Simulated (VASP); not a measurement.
# CsBr: single point with TPSS

CsBr:

```
CELL_PARAMETERS angstrom
4.32562 0.00000 0.00000
0.00000 4.32562 0.00000
0.00000 0.00000 4.28237
ATOMIC_POSITIONS crystal
Cs 0.00000 0.00000 0.00000
Br 0.50000 0.50000 0.51156
```

This cell differs from its parent crystal: last atom moved by 0.05 Å along z, cell strained by -1.0% along z.

| Property | Result |
| --- | --- |
| Program | VASP 6.6.1 |
| Task | single point |
| Functional | TPSS |
| Potentials or basis | VASP PAW PBE potentials, release 64 (Cs_sv, Br) |
| Cutoff | 290 eV |
| k mesh | 5 × 5 × 5 |
| Occupations | gaussian, width 0.03 eV |
| Spin | no spin polarisation |

The pressure is 0.6 GPa and the largest force is 0.039 eV/Å. The band gap on the k mesh is 4.77 eV.

Forces in eV/Å, atoms in the order of the input:
```
Cs   0.000  0.000  0.039
Br   0.000  0.000 -0.039
```

Stress tensor (GPa, compression positive):
```
0.48 0.00 0.00
0.00 0.48 0.00
0.00 0.00 0.70
```

Levels at points of the mesh, in eV from the valence-band top:
```
           k point  band 4  band 5  band 6  band 7  band 8  band 9  band 10  band 11  band 12  band 13
(0.00, 0.00, 0.00)   -6.46   -6.44   -0.04   -0.04    0.00    4.77     5.12     5.15     9.26     9.35
```

It took 17 s on 1 thread of Intel(R) Xeon(R) 6975P-C (Granite Rapids), with other jobs on the host, peak memory 0.14 GiB.

Caveat: the cell differs from its parent crystal (last atom moved by 0.05 Å along z, cell strained by -1.0% along z); the PAW data sets were made with another functional, which shifts forces and pressure a little; spin-orbit coupling is left out, which moves the levels of the heavy elements.
